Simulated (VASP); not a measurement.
# Mo2Pt (P6/mmm) in VASP: further runs, part 2 of 3

VASP 6.6.1. Earlier steps stand in the parts before.

### Step 5. Single point, PBE

This run uses another cell than the first one, of 15.76 Å³/atom.

File INCAR:

```
PREC = Accurate
ENCUT = 520
EDIFF = 1E-7
ISMEAR = 0
SIGMA = 0.1
LREAL = False
LASPH = True
NELM = 100
ALGO = Fast
ISIF = 2
LWAVE = False
LCHARG = False
GGA = PE
NBANDS = 26
```

File KPOINTS:

```
Automatic mesh
0
Gamma
  12 12 18
```

File POSCAR:

```
Mo2Pt
1.0
    4.4878733496      0.0000000000      0.0000000000
   -2.2439366748      3.8866123297      0.0000000000
    0.0000000000      0.0000000000      2.7097844046
Mo Pt
2 1
Direct
    0.3333333333      0.6666666667      0.5000000000
    0.6666666667      0.3333333333      0.5000000000
    0.0000000000      0.0000000000      0.0000000000
```

Potentials or basis: VASP PAW PBE potentials, release 64 (Mo_sv, Pt).

On the command line:

```console
$ cat potpaw_PBE.64/Mo_sv/POTCAR potpaw_PBE.64/Pt/POTCAR > POTCAR
$ mpirun -np 1 vasp_std > vasp.out
```

OUTCAR:

```text
PREC = Accurate
   ENCUT = 520
   EDIFF = 1E-7
   ISMEAR = 0
   LREAL = False
   LASPH = True
   NELM = 100
   ISIF = 2
   GGA = PE

 ion  position               nearest neighbor table
   1  0.333  0.667  0.500-   2 2.59   2 2.59   2 2.59   3 2.92   3 2.92   3 2.92   3 2.92   3 2.92
                             3 2.92
   2  0.667  0.333  0.500-   1 2.59   1 2.59   1 2.59   3 2.92   3 2.92   3 2.92   3 2.92   3 2.92
                             3 2.92
   3  0.000  0.000  0.000-   1 2.92   2 2.92   1 2.92   2 2.92   1 2.92   1 2.92   2 2.92   2 2.92
                             2 2.92   2 2.92   1 2.92   1 2.92

  LATTYP: Found a hexagonal cell.
 ALAT       =     4.4878733496
 C/A-ratio  =     0.6038014430

  Lattice vectors:

 A1 = (   4.4878733496,   0.0000000000,   0.0000000000)
 A2 = (  -2.2439366748,   3.8866123297,   0.0000000000)
 A3 = (   0.0000000000,   0.0000000000,   2.7097844046)

Analysis of symmetry for initial positions (statically):
=====================================================================
 Subroutine PRICEL returns:
 Original cell was already a primitive cell.

 Routine SETGRP: Setting up the symmetry group for a
 hexagonal supercell.

 Subroutine GETGRP returns: Found 24 space group operations
 (whereof 24 operations were pure point group operations)
 out of a pool of 24 trial point group operations.

The static configuration has the point symmetry D_6h.

Analysis of symmetry for dynamics (positions and initial velocities):
=====================================================================
 Subroutine PRICEL returns:
 Original cell was already a primitive cell.

 Routine SETGRP: Setting up the symmetry group for a
 hexagonal supercell.

 Subroutine GETGRP returns: Found 24 space group operations
 (whereof 24 operations were pure point group operations)
 out of a pool of 24 trial point group operations.

The dynamic configuration has the point symmetry D_6h.

[... 118 lines left out ...]
   IMIX   =      4    mixing-type and parameters
     AMIX     =   0.40;   BMIX     =  1.00
     AMIX_MAG =   1.60;   BMIX_MAG =  1.00
  volume/ion in A,a.u.               =      15.76       106.32
  Fermi-wavevector in a.u.,A,eV,Ry     =   1.522254  2.876643 31.528207  2.317258
  Thomas-Fermi vector in A             =   2.630858
   LORBIT       =      0    0 simple, 1 ext, 2 COOP (PROOUT), +10 PAW based schemes
   GGA     = PE    functional components
   LHFCALC =     F    Hartree Fock is set to
   AEXX    =    0.0000 exact exchange contribution
   IVDW    =     0    specifies the selected vdW correction
   LEPSILON=     F    determine dielectric tensor
   LRPA    =     F    only Hartree local field effects (RPA)
 non-spin polarized calculation
 RMM-DIIS sequential band-by-band and
 Gauss-broadening in eV      SIGMA  =   0.10
  energy-cutoff  :      520.00
  volume of cell :       47.27
 maximum number of plane-waves:      1300
 NGX is ok and might be reduce to    36

 number of electron      37.9999999 magnetization

 Free energy of the ion-electron system (eV)
  ---------------------------------------------------
  ext. energy  EPLUGINS =         0.00000000
  ---------------------------------------------------
  free energy    TOTEN  =       -27.85790381 eV

  energy without entropy =      -27.84559778  energy(sigma->0) =      -27.85175079

 E-fermi :  11.7701     XC(G=0): -13.2835

 val. band max:       11.7684126354   @ k =   0.0833   0.0000   0.5000
 cond. band min:      11.7705499205   @ k =   0.2500   0.0833   0.3333
 fundamental gap:      0.0021372851
 Fermi energy:        11.7700592698

 k-point     1 :       0.0000    0.0000    0.0000
  band No.  band energies     occupation
      1     -49.1343      2.00000
      2     -48.8336      2.00000
      3     -23.5421      2.00000
      4     -23.5421      2.00000
      5     -22.7825      2.00000
      6     -22.5666      2.00000
[... 685 lines left out ...]
     25      16.0180      0.00000
     26      16.5046      0.00000

 [... further k-points ...]

------------------------ aborting loop because EDIFF is reached ----------------------------------------

  FORCE on cell =-STRESS in cart. coord.  units (eV):
  Direction    XX          YY          ZZ          XY          YZ          ZX
  --------------------------------------------------------------------------------------
  -------------------------------------------------------------------------------------
  Total        0.0732511      0.0732511      0.0269521      0.0000000     -0.0000000      0.0000000
  in kB        2.4830078      2.4830078      0.9136016      0.0000000     -0.0000000      0.0000000
  external PRESSURE =       1.9598724 kB  Pullay stress =       0.0000000 kB

 VOLUME and BASIS-vectors are now :
 -----------------------------------------------------------------------------
  energy-cutoff  :      520.00
  volume of cell :       47.27
      direct lattice vectors                 reciprocal lattice vectors
     4.487873350  0.000000000  0.000000000     0.222822687  0.128646738  0.000000000
    -2.243936675  3.886612330  0.000000000     0.000000000  0.257293477  0.000000000
     0.000000000  0.000000000  2.709784405     0.000000000  0.000000000  0.369033049

 POSITION                                       TOTAL-FORCE (eV/Angst)
 -----------------------------------------------------------------------------------
     -0.00000      2.59107      1.35489         0.000000     -0.000000      0.000000
      2.24394      1.29554      1.35489        -0.000000      0.000000     -0.000000
      0.00000      0.00000      0.00000         0.000000      0.000000     -0.000000
 -----------------------------------------------------------------------------------
    total drift:                                0.000000     -0.000000     -0.000000

  FREE ENERGIE OF THE ION-ELECTRON SYSTEM (eV)
  ---------------------------------------------------
  free  energy   TOTEN  =       -27.8579038099 eV

  energy  without entropy=      -27.8455977764  energy(sigma->0) =      -27.85175079
```

OSZICAR:

```text
N       E                     dE             d eps       ncg     rms          rms(c)
DAV:   1     0.383724929946E+03    0.38372E+03   -0.23107E+04 10176   0.149E+03
DAV:   2    -0.190820705907E+02   -0.40281E+03   -0.39417E+03 11398   0.443E+02
DAV:   3    -0.295772959711E+02   -0.10495E+02   -0.10244E+02 11202   0.708E+01
DAV:   4    -0.296843536748E+02   -0.10706E+00   -0.10656E+00 10796   0.662E+00
DAV:   5    -0.296851735111E+02   -0.81984E-03   -0.81973E-03 10756   0.640E-01    0.214E+01
RMM:   6    -0.284928516956E+02    0.11923E+01   -0.53849E+00  9913   0.131E+01    0.110E+01
RMM:   7    -0.280584399762E+02    0.43441E+00   -0.17113E+00  9972   0.756E+00    0.411E+00
RMM:   8    -0.278623362869E+02    0.19610E+00   -0.47089E-01 10232   0.386E+00    0.130E+00
RMM:   9    -0.278603612236E+02    0.19751E-02   -0.51386E-02 11103   0.153E+00    0.480E-01
RMM:  10    -0.278578262973E+02    0.25349E-02   -0.10008E-02 10903   0.566E-01    0.135E-01
RMM:  11    -0.278578935525E+02   -0.67255E-04   -0.16243E-03 11641   0.210E-01    0.432E-02
RMM:  12    -0.278579015156E+02   -0.79631E-05   -0.26252E-04 11623   0.974E-02    0.226E-02
RMM:  13    -0.278579049251E+02   -0.34095E-05   -0.53958E-05 11994   0.445E-02    0.131E-02
RMM:  14    -0.278579035469E+02    0.13782E-05   -0.97059E-06 11928   0.190E-02    0.353E-03
RMM:  15    -0.278579040652E+02   -0.51830E-06   -0.20860E-06 11020   0.987E-03    0.228E-03
RMM:  16    -0.278579038536E+02    0.21161E-06   -0.45605E-07  8258   0.456E-03    0.496E-04
RMM:  17    -0.278579038099E+02    0.43729E-07   -0.95462E-08  5865   0.208E-03
   1 F= -.27857904E+02 E0= -.27851751E+02  d E =-.123060E-01
```

stdout:

```text
POSCAR found type information on POSCAR MoPt
 POSCAR found :  2 types and       3 ions
 scaLAPACK will be used
 LDA part: xc-table for (Slater+PW92), standard interpolation
 POSCAR, INCAR and KPOINTS ok, starting setup
 FFT: planning ... GRIDC
 FFT: planning ... GRID_SOFT
 FFT: planning ... GRID
 WAVECAR not read
 entering main loop
```

Run time: 93 s. Hardware: 1 thread of Intel Xeon 6975P-C (Granite Rapids), shared host; peak memory 0.33 GiB.

What came out:

| Quantity | Value |
| --- | --- |
| Free energy | -27.8579 eV |
| Pressure | 0.2 GPa |
| Band gap on the k mesh | zero (bands 19 and 20 overlap by 1.53 eV) |

Stress tensor (GPa, compression positive):
```
0.25 0.00 0.00
0.00 0.25 0.00
0.00 0.00 0.09
```

Levels at points of the mesh, in eV from the Fermi level:
```tsv
k point	band 16	band 17	band 18	band 19	band 20	band 21	band 22	band 23
(0.00, 0.00, 0.00)	-2.18	-2.10	-2.10	-0.68	-0.68	0.91	0.91	3.42
(0.50, 0.00, 0.00)	-2.37	-2.17	-1.99	0.02	1.07	1.13	1.45	2.69
(0.00, 0.00, 0.50)	-0.82	-0.01	-0.01	0.06	0.06	2.06	2.26	2.26
(0.50, 0.00, 0.50)	-2.10	-0.80	0.30	0.30	0.44	1.69	2.47	3.90
```

Caveat: spin-orbit coupling is left out, which moves the levels of the heavy elements.

[end of part 2 of 3]

The gap in the log of VASP goes by the Fermi energy; the results here count the filled bands.